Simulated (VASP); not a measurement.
A run of VASP 6.6.1 is set up as follows.

The input INCAR:

```
SYSTEM = Nb
PREC     = Accurate       ! precision mode
ENCUT    = 500            ! plane-wave cutoff, eV
EDIFF    = 1E-6           ! SCF threshold, eV
ISMEAR   = -1             ! smearing method
SIGMA    = 0.08           ! smearing width, eV
LREAL    = .FALSE.        ! projectors in reciprocal space
LASPH    = .TRUE.         ! aspherical terms in the spheres
NELM     = 120            ! most SCF steps
ALGO     = Normal         ! electronic algorithm
ISIF     = 2              ! what is computed and relaxed
LWAVE    = .FALSE.        ! write WAVECAR
LCHARG   = .TRUE.         ! write CHGCAR
GGA      = PS             ! functional
LELF     = .TRUE.         ! ELF
LVHAR    = .TRUE.       
NBANDS   = 12             ! bands
GGA_COMPAT= .FALSE.
```

File KPOINTS:

```
regular mesh
0
G
  20 20 20
  0 0 0
```

Contents of POSCAR:

```
Nb
1.0
   -1.3260418250      1.3260418250      1.3260418250
    1.3260418250     -1.3260418250      1.3260418250
    1.3260418250      1.3260418250     -1.3260418250
Nb
1
Direct
    0.0000000000      0.0000000000      0.0000000000
```

Potentials or basis: VASP PAW PBE potentials, release 64 (Nb_sv).

Run with:

```console
$ cat potpaw_PBE.64/Nb_sv/POTCAR > POTCAR
$ mpirun -np 1 vasp_std > vasp.out
```

(1) Estimate the band gap on the k mesh.

(2) What does it give for the pressure?

Results:

(1) zero (an odd number of electrons rules out a gap without spin polarisation).

(2) 371.9 GPa.

Caveat: the cell stands under pressure; the PAW data sets were made with another functional, which shifts forces and pressure a little.

Time and hardware: the PBEsol single point behind this took 33 s (wall time) on one MPI rank of Intel Xeon 8481C. The host was shared, so the time is rough.
